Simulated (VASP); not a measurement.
## AlN: single point with PBE

The system is AlN.

```
Al N
1.0
     0.00000    2.03531    2.03531
     2.03531    0.00000    2.03531
     2.03531    2.03531    0.00000
Al N
1 1
Direct
  0.00000 0.00000 0.00000
  0.50000 0.50000 0.50000
```

* Program: VASP 6.6.1
* Task: single point
* Functional: PBE
* Potentials or basis: VASP PAW PBE potentials, release 64 (Al, N)
* Cutoff: 520 eV
* k mesh: 10 × 10 × 10
* Occupations: gaussian, width 0.02 eV
* Spin: no spin polarisation
* Dipole correction: no
* k mesh for the DOS: 15 × 15 × 15
* Occupations for the DOS: tetrahedron
* Further INCAR settings: ALGO = Normal; EDIFF = 1e-07; NBANDS = 11

- Valence electrons inside the program's atomic spheres: Al 0.71; N 3.86

Levels at points of the mesh, in eV from the valence-band top:
| k point | band 2 | band 3 | band 4 | band 5 | band 6 | band 7 |
| --- | --- | --- | --- | --- | --- | --- |
| (0.00, 0.00, 0.00) | 0.00 | 0.00 | 0.00 | 5.39 | 12.10 | 12.10 |

Wall time 22 s on 1 thread of Intel(R) Xeon(R) Platinum 8488C (Sapphire Rapids), on a shared host, peak memory 0.14 GiB.
